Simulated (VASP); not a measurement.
# PaB (Cmcm) in VASP: a series of runs

The runs below take PaB through single point, with PBEsol.

Everything below comes from runs of VASP 6.6.1. Logs are shortened: lines on timing, memory, paths and dates and some standing lists are left out, and cuts for length are marked.

## (1) The cell of the first run

It takes space group Cmcm (No. 63, orthorhombic). The conventional cell has a = 3.792 Å, b = 10.021 Å, c = 3.737 Å, α = 90.00°, β = 90.00°, γ = 90.00°. Within 3.8 Å of Pa (site symmetry m2m) lie 7 B at 2.78 to 2.91 Å and 10 Pa at 3.39 to 3.79 Å. B (site symmetry m2m) has 2 B at 2.27 Å and 7 Pa at 2.78 to 2.91 Å within 3.0 Å.

## (2) Single point, PBEsol, collinear spin

INCAR reads:

```
PREC = Accurate ; ENCUT = 520
EDIFF = 1E-7 ; ISMEAR = 0
SIGMA = 0.05 ; LREAL = F
LASPH = T ; NELM = 150
ALGO = Fast ; ISIF = 2
LWAVE = F ; LCHARG = T
ISPIN = 2 ; MAGMOM = 2 2 0 0
LORBIT = 11 ; LMAXMIX = 6
GGA = PS ; LELF = T
LVHAR = T ; NBANDS = 28
```

KPOINTS reads:

```
regular mesh
0
Gamma
  6 6 6
```

POSCAR reads:

```
PaB
1.0
    1.8961070328     -5.0105306388      0.0000000000
    1.8961070328      5.0105306388      0.0000000000
    0.0000000000      0.0000000000      3.7366971315
Pa B
2 2
Direct
    0.8547500000      0.1452500000      0.2500000000
    0.1452500000      0.8547500000      0.7500000000
    0.5640000000      0.4360000000      0.2500000000
    0.4360000000      0.5640000000      0.7500000000
```

Potentials or basis: VASP PAW PBE potentials, release 64 (Pa, B).

Command:

```
$ cat potpaw_PBE.64/Pa/POTCAR potpaw_PBE.64/B/POTCAR > POTCAR
$ mpirun -np 1 vasp_std > vasp.out
```

OUTCAR:

```text
PREC = Accurate
   ENCUT = 520
   EDIFF = 1E-7
   ISMEAR = 0
   LREAL = F
   LASPH = T
   NELM = 150
   ISIF = 2
   ISPIN = 2
   LORBIT = 11
   GGA = PS

 ion  position               nearest neighbor table
   1  0.855  0.145  0.250-   4 2.78   4 2.78   4 2.78   4 2.78   3 2.83   3 2.83   3 2.91   2 3.39
                             2 3.39   2 3.39   2 3.39   2 3.46   2 3.46
   2  0.145  0.855  0.750-   3 2.78   3 2.78   3 2.78   3 2.78   4 2.83   4 2.83   4 2.91   1 3.39
                             1 3.39   1 3.39   1 3.39   1 3.46   1 3.46
   3  0.564  0.436  0.250-   2 2.78   2 2.78   2 2.78   2 2.78   1 2.83   1 2.83   1 2.91
   4  0.436  0.564  0.750-   1 2.78   1 2.78   1 2.78   1 2.78   2 2.83   2 2.83   2 2.91

  LATTYP: Found a base centered orthorhombic cell.
 ALAT       =     3.7922140656
 B/A-ratio  =     2.6425357599
 C/A-ratio  =     0.9853602847

  Lattice vectors:

 A1 = (   1.8961070328,  -5.0105306388,   0.0000000000)
 A2 = (   1.8961070328,   5.0105306388,   0.0000000000)
 A3 = (   0.0000000000,   0.0000000000,   3.7366971315)

Analysis of symmetry for initial positions (statically):
=====================================================================
 Subroutine PRICEL returns:
 Original cell was already a primitive cell.

 Routine SETGRP: Setting up the symmetry group for a
 base centered orthorhombic supercell.

 Subroutine GETGRP returns: Found  8 space group operations
 (whereof  4 operations were pure point group operations)
 out of a pool of  8 trial point group operations.

The static configuration has the point symmetry C_2h.
 The point group associated with its full space group is D_2h.

Analysis of symmetry for dynamics (positions and initial velocities):
=====================================================================
 Subroutine PRICEL returns:
 Original cell was already a primitive cell.

 Routine SETGRP: Setting up the symmetry group for a
 base centered orthorhombic supercell.

 Subroutine GETGRP returns: Found  8 space group operations
 (whereof  4 operations were pure point group operations)
 out of a pool of  8 trial point group operations.

The dynamic configuration has the point symmetry C_2h.
 The point group associated with its full space group is D_2h.

Analysis of structural, dynamic, and magnetic symmetry:
=====================================================================
 Subroutine PRICEL returns:
 Original cell was already a primitive cell.

 Routine SETGRP: Setting up the symmetry group for a
 base centered orthorhombic supercell.

 Subroutine GETGRP returns: Found  8 space group operations
 (whereof  4 operations were pure point group operations)
 out of a pool of  8 trial point group operations.

The overall configuration has the point symmetry C_2h.
 The point group associated with its full space group is D_2h.

 Subroutine INISYM returns: Found  8 space group operations
 (whereof  4 operations are pure point group operations),
 and found     1 'primitive' translations

----------------------------------------------------------------------------------------

                                     Primitive cell

  volume of cell :      71.0010

  direct lattice vectors                    reciprocal lattice vectors
     1.896107033 -5.010530639  0.000000000     0.263698194 -0.099789830  0.000000000
     1.896107033  5.010530639  0.000000000     0.263698194  0.099789830  0.000000000
     0.000000000  0.000000000  3.736697132     0.000000000  0.000000000  0.267616016

  length of vectors
     5.357297748  5.357297748  3.736697132     0.281948129  0.281948129  0.267616016

  position of ions in fractional coordinates (direct lattice)
     0.854750000  0.145250000  0.250000000
     0.145250000  0.854750000  0.750000000
     0.564000000  0.436000000  0.250000000
     0.436000000  0.564000000  0.750000000

  ion indices of the primitive-cell ions
   primitive index   ion index
                 1           1
                 2           2
                 3           3
                 4           4

----------------------------------------------------------------------------------------

 KPOINTS: regular mesh

Automatic generation of k-mesh.
 Grid dimensions read from file:
 generate k-points for:    6    6    6

 Generating k-lattice:

  Cartesian coordinates                     Fractional coordinates (reciprocal lattice)
     0.043949699 -0.016631638  0.000000000     0.166666667  0.000000000  0.000000000
     0.043949699  0.016631638  0.000000000     0.000000000  0.166666667  0.000000000
     0.000000000  0.000000000  0.044602669     0.000000000  0.000000000  0.166666667

  Length of vectors
     0.046991355  0.046991355  0.044602669

  Shift w.r.t. Gamma in fractional coordinates (k-lattice)
     0.000000000  0.000000000  0.000000000

 Subroutine IBZKPT returns following result:
 ===========================================

 Found     52 irreducible k-points:

 Following reciprocal coordinates:
            Coordinates               Weight
  0.000000  0.000000  0.000000      1.000000
  0.166667  0.000000  0.000000      4.000000
  0.333333  0.000000  0.000000      4.000000
  0.500000  0.000000  0.000000      2.000000
  0.166667  0.166667  0.000000      2.000000
  0.333333  0.166667  0.000000      4.000000
[... 16 lines left out ...]
  0.333333  0.333333  0.166667      4.000000
  0.500000  0.333333  0.166667      8.000000
 [... further k-points ...]
   k-points           NKPTS =     52   k-points in BZ     NKDIM =     52   number of bands    NBANDS=     28
   number of dos      NEDOS =    301   number of ions     NIONS =      4
   total plane-waves  NPLWV =  44800
   dimension x,y,z NGX =    40 NGY =   40 NGZ =   28
   dimension x,y,z NGXF=    80 NGYF=   80 NGZF=   56
   ions per type =               2   2
   NGX,Y,Z   is equivalent  to a cutoff of  12.41, 12.41, 12.46 a.u.
   NGXF,Y,Z  is equivalent  to a cutoff of  24.83, 24.83, 24.91 a.u.
 SYSTEM =  unknown system
   PREC   = accura    normal or accurate (medium, high low for compatibility)
   ISTART =      0    job   : 0-new  1-cont  2-samecut
   ICHARG =      2    charge: 1-file 2-atom 10-const
   ISPIN  =      2    spin polarized calculation?
   LNONCOLLINEAR =      F non collinear calculations
   LSORBIT =      F    spin-orbit coupling
   LASPH  =      T    aspherical Exc in radial PAW
   ENCUT  =  520.0 eV  38.22 Ry    6.18 a.u.   9.96  9.96  6.95*2*pi/ulx,y,z
   NELM   =    150;   NELMIN=  2; NELMDL= -5     # of ELM steps
   EDIFF  = 0.1E-06   stopping-criterion for ELM
   LREAL  =      F    real-space projection
   EDIFFG = 0.1E-05   stopping-criterion for IOM
   NSW    =      0    number of steps for IOM
   IBRION =     -1    ionic relax: 0-MD 1-quasi-New 2-CG
   NFREE  =      0    steps in history (QN), initial steepest desc. (CG)
   ISIF   =      2    stress and relaxation
   ISYM   =      2    0-nonsym 1-usesym 2-fastsym
   POTIM  = 0.5000    time-step for ionic-motion
   TEBEG  =    0.0;   TEEND  =   0.0 temperature during run
   PSTRESS=    0.0 pullay stress
   NELECT =      32.0000    total number of electrons
   NUPDOWN=      -1.0000    fix difference up-down
   EMIN   =  10.00;   EMAX   =-10.00  energy-range for DOS
   EFERMI =   0.00;   METHOD = LEGACY
   ISMEAR =     0;   SIGMA  =   0.05  broadening in eV -4-tet -1-fermi 0-gaus
   EFERMI_NEDOS =   21; number of points for ismear=-14 and -15
   IALGO  =     68    algorithm
   IMIX   =      4    mixing-type and parameters
     AMIX     =   0.40;   BMIX     =  1.00
     AMIX_MAG =   1.60;   BMIX_MAG =  1.00
  volume/ion in A,a.u.               =      17.75       119.78
  Fermi-wavevector in a.u.,A,eV,Ry     =   1.255172  2.371932 21.435400  1.575457
  Thomas-Fermi vector in A             =   2.388942
   LORBIT       =     11    0 simple, 1 ext, 2 COOP (PROOUT), +10 PAW based schemes
   GGA     = PS    functional components
   LHFCALC =     F    Hartree Fock is set to
   AEXX    =    0.0000 exact exchange contribution
   IVDW    =     0    specifies the selected vdW correction
   LEPSILON=     F    determine dielectric tensor
   LRPA    =     F    only Hartree local field effects (RPA)
 spin polarized calculation
 RMM-DIIS sequential band-by-band and
 Gauss-broadening in eV      SIGMA  =   0.05
  energy-cutoff  :      520.00
  volume of cell :       71.00
 maximum number of plane-waves:      1934
   NGX = 19   NGY = 19   NGZ = 13

 number of electron      32.0000001 magnetization      -0.0001150

 number of electron      32.0000001 magnetization       0.0001144

 Free energy of the ion-electron system (eV)
  ---------------------------------------------------
  ext. energy  EPLUGINS =         0.00000000
  ---------------------------------------------------
  free energy    TOTEN  =       -34.43823141 eV

  energy without entropy =      -34.43059938  energy(sigma->0) =      -34.43441540

 E-fermi :  10.1022     XC(G=0): -11.7918

 val. band max:       10.0991275792   @ k =  -0.3333   0.1667   0.1667
 cond. band min:      10.1236293289   @ k =   0.3333   0.0000   0.1667
 fundamental gap:      0.0245017497
 Fermi energy:        10.1021767097

 spin component 1

 k-point     1 :       0.0000    0.0000    0.0000
  band No.  band energies     occupation
      1     -32.0254      1.00000
      2     -31.7339      1.00000
      3      -9.3765      1.00000
      4      -8.4199      1.00000
      5      -8.3339      1.00000
      6      -7.7980      1.00000
[... 733 lines left out ...]
     27      11.8590      0.00000
     28      12.0046      0.00000

 [... further k-points ...]

 spin component 2

 k-point     1 :       0.0000    0.0000    0.0000
  band No.  band energies     occupation
      1     -32.0254      1.00000
      2     -31.7339      1.00000
      3      -9.3765      1.00000
      4      -8.4199      1.00000
      5      -8.3339      1.00000
      6      -7.7980      1.00000
[... 733 lines left out ...]
     27      11.8594      0.00000
     28      12.0042      0.00000

 [... further k-points ...]
[... 5 lines left out ...]
  --------------------------------------------------------------------------------------
  -------------------------------------------------------------------------------------
  Total       -5.9481687     -7.1575490     -9.3255796      0.0000000      0.0000000      0.0000000
  in kB     -134.2237581   -161.5141030   -210.4369255      0.0000000      0.0000000      0.0000000
  external PRESSURE =    -168.7249289 kB  Pullay stress =       0.0000000 kB

 VOLUME and BASIS-vectors are now :
 -----------------------------------------------------------------------------
  energy-cutoff  :      520.00
  volume of cell :       71.00
      direct lattice vectors                 reciprocal lattice vectors
     1.896107033 -5.010530639  0.000000000     0.263698194 -0.099789830  0.000000000
     1.896107033  5.010530639  0.000000000     0.263698194  0.099789830  0.000000000
     0.000000000  0.000000000  3.736697132     0.000000000  0.000000000  0.267616016

 POSITION                                       TOTAL-FORCE (eV/Angst)
 -----------------------------------------------------------------------------------
      1.89611     -3.55497      0.93417         0.000000     -0.840524      0.000000
      1.89611      3.55497      2.80252         0.000000      0.840524     -0.000000
      1.89611     -0.64135      0.93417         0.000000      0.402470     -0.000000
      1.89611      0.64135      2.80252         0.000000     -0.402470     -0.000000
 -----------------------------------------------------------------------------------
    total drift:                                0.000000     -0.000000     -0.000000

  FREE ENERGIE OF THE ION-ELECTRON SYSTEM (eV)
  ---------------------------------------------------
  free  energy   TOTEN  =       -34.4382314069 eV

  energy  without entropy=      -34.4305993850  energy(sigma->0) =      -34.43441540

 total charge

# of ion       s       p       d       f       tot
--------------------------------------------------
    1        2.198   5.893   1.412   1.192  10.695
    2        2.198   5.893   1.412   1.192  10.695
    3        0.682   0.940   0.000   0.000   1.622
    4        0.682   0.940   0.000   0.000   1.622
--------------------------------------------------
tot          5.761  13.666   2.824   2.383  24.634

 magnetization (x)

# of ion       s       p       d       f       tot
--------------------------------------------------
    1        0.000   0.000   0.000   0.000   0.000
    2        0.000   0.000   0.000   0.000   0.000
    3       -0.000  -0.000   0.000   0.000  -0.000
    4       -0.000  -0.000   0.000   0.000  -0.000
--------------------------------------------------
tot          0.000  -0.000   0.000   0.000   0.000
```

Run time: 6.7 min. Hardware: 1 thread of Intel Xeon Platinum 8488C (Sapphire Rapids), shared host; peak memory 0.35 GiB.

What came out:

| Quantity | Value |
| --- | --- |
| Free energy | -34.4382 eV |
| Pressure | -16.9 GPa |
| Largest force | 0.841 eV/Å |
| Band gap on the k mesh | zero (filled and empty bands overlap) |
| Net moment | 0.00 μB per cell |
| Valence electrons inside the program's atomic spheres | Pa 10.70; B 1.62 |

Forces on the atoms (eV/Å):
```
Pa   0.000 -0.841  0.000
Pa   0.000  0.841  0.000
B    0.000  0.402  0.000
B    0.000 -0.402  0.000
```

Stress tensor (GPa, compression positive):
```
-13.42   0.00   0.00
  0.00 -16.15   0.00
  0.00   0.00 -21.04
```

Levels at points of the mesh, in eV from the Fermi level:
Spin up:
```csv
k point,band 14,band 15,band 16,band 17,band 18,band 19
"(0.00, 0.00, 0.00)",-1.79,-0.17,-0.08,0.04,0.28,0.59
"(0.50, 0.00, 0.00)",-1.57,-0.37,-0.13,0.30,0.36,0.47
"(0.50, 0.50, 0.00)",-1.67,-1.60,-0.54,0.18,0.39,0.44
"(0.00, 0.00, 0.50)",-2.21,-0.13,-0.13,0.38,0.38,0.42
"(0.50, 0.00, 0.50)",-1.18,0.42,0.42,0.64,0.64,0.76
"(0.50, 0.50, 0.50)",-1.66,-0.66,-0.66,-0.36,-0.36,0.18
```
Spin down:
```csv
k point,band 14,band 15,band 16,band 17,band 18,band 19
"(0.00, 0.00, 0.00)",-1.79,-0.17,-0.08,0.04,0.28,0.59
"(0.50, 0.00, 0.00)",-1.57,-0.37,-0.13,0.30,0.36,0.47
"(0.50, 0.50, 0.00)",-1.67,-1.60,-0.54,0.18,0.39,0.44
"(0.00, 0.00, 0.50)",-2.21,-0.13,-0.13,0.38,0.38,0.42
"(0.50, 0.00, 0.50)",-1.18,0.42,0.42,0.64,0.64,0.76
"(0.50, 0.50, 0.50)",-1.66,-0.66,-0.66,-0.36,-0.36,0.18
```

Caveat: the stress differs along the axes, from -21 to -13 GPa; the PAW data sets were made with another functional, which shifts forces and pressure a little; spin-orbit coupling is left out, which moves the levels of the heavy elements.

## (3) Single point, PBEsol, collinear spin

INCAR reads:

```
SYSTEM = PaB
  PREC = Accurate
  ENCUT = 520
  EDIFF = 1E-7
  ISMEAR = 0
  SIGMA = 0.05
  LREAL = .False.
  LASPH = .True.
  NELM = 150
  ALGO = Normal
  ISIF = 2
  LWAVE = .False.
  LCHARG = .False.
  ISPIN = 2
  MAGMOM = 0.05 0.05 0 0
  LORBIT = 11
  LMAXMIX = 6
  GGA = PS
  NBANDS = 28
```

KPOINTS reads:

```
regular mesh
0
Gamma
  6 6 6
  0 0 0
```

POSCAR reads:

```
PaB
1.0
    1.7053352905     -6.5837406786      0.0000000000
    1.7053352905      6.5837406786      0.0000000000
    0.0000000000      0.0000000000      3.1619279811
Pa B
2 2
Direct
    0.8759702191      0.1240297809      0.2500000000
    0.1240297809      0.8759702191      0.7500000000
    0.5272561950      0.4727438050      0.2500000000
    0.4727438050      0.5272561950      0.7500000000
```

Potentials or basis: VASP PAW PBE potentials, release 64 (Pa, B).

Command:

```
$ cat potpaw_PBE.64/Pa/POTCAR potpaw_PBE.64/B/POTCAR > POTCAR
$ mpirun -np 1 vasp_std > vasp.out
```

Wall time 5.3 min (1 thread of AMD EPYC 9R45 (Zen 5), shared host); peak memory 0.38 GiB.

The run converged. Its results:

```
Free energy                                           : -35.4850 eV
Pressure                                              : -6.1 GPa
Largest force                                         : 0.040 eV/Å
Band gap on the k mesh                                : zero (filled and empty bands overlap)
Net moment                                            : 0.01 μB per cell
Valence electrons inside the program's atomic spheres : Pa 10.85; B 1.92
```

Forces in eV/Å, atoms in the order of the input:
```
Pa   0.000  0.016  0.000
Pa   0.000 -0.016  0.000
B    0.000 -0.040  0.000
B    0.000  0.040  0.000
```

Stress tensor (GPa, compression positive):
```
-6.33  0.00  0.00
 0.00 -5.97  0.00
 0.00  0.00 -5.94
```

Levels at points of the mesh, in eV from the Fermi level:
Spin up:
| k point | band 13 | band 14 | band 15 | band 16 | band 17 | band 18 | band 19 | band 20 |
| --- | --- | --- | --- | --- | --- | --- | --- | --- |
| (0.00, 0.00, 0.00) | -2.46 | -2.05 | -1.37 | -0.44 | -0.18 | -0.04 | 0.49 | 0.65 |
| (0.50, 0.00, 0.00) | -2.18 | -0.76 | -0.71 | -0.34 | -0.07 | 0.43 | 0.82 | 0.90 |
| (0.50, 0.50, 0.00) | -2.46 | -1.96 | -1.61 | -0.64 | 0.05 | 0.45 | 0.49 | 0.65 |
| (0.00, 0.00, 0.50) | -1.44 | -1.44 | -0.70 | -0.70 | 0.06 | 0.06 | 0.56 | 0.56 |
| (0.50, 0.00, 0.50) | -2.75 | -2.75 | -0.20 | -0.20 | 0.40 | 0.40 | 0.97 | 0.97 |
| (0.50, 0.50, 0.50) | -1.42 | -1.42 | -1.12 | -1.12 | -0.08 | -0.08 | 0.74 | 0.74 |
Spin down:
| k point | band 13 | band 14 | band 15 | band 16 | band 17 | band 18 | band 19 | band 20 |
| --- | --- | --- | --- | --- | --- | --- | --- | --- |
| (0.00, 0.00, 0.00) | -2.46 | -2.04 | -1.37 | -0.44 | -0.17 | -0.04 | 0.49 | 0.66 |
| (0.50, 0.00, 0.00) | -2.18 | -0.75 | -0.71 | -0.33 | -0.07 | 0.44 | 0.82 | 0.91 |
| (0.50, 0.50, 0.00) | -2.45 | -1.96 | -1.61 | -0.64 | 0.05 | 0.45 | 0.49 | 0.65 |
| (0.00, 0.00, 0.50) | -1.44 | -1.44 | -0.69 | -0.69 | 0.06 | 0.06 | 0.56 | 0.56 |
| (0.50, 0.00, 0.50) | -2.75 | -2.75 | -0.19 | -0.19 | 0.40 | 0.40 | 0.97 | 0.97 |
| (0.50, 0.50, 0.50) | -1.42 | -1.42 | -1.12 | -1.12 | -0.08 | -0.08 | 0.74 | 0.74 |

Caveat: the cell stands under tension; the PAW data sets were made with another functional, which shifts forces and pressure a little; spin-orbit coupling is left out, which moves the levels of the heavy elements.

The gap in the log of VASP goes by the Fermi energy; the results here count the filled bands.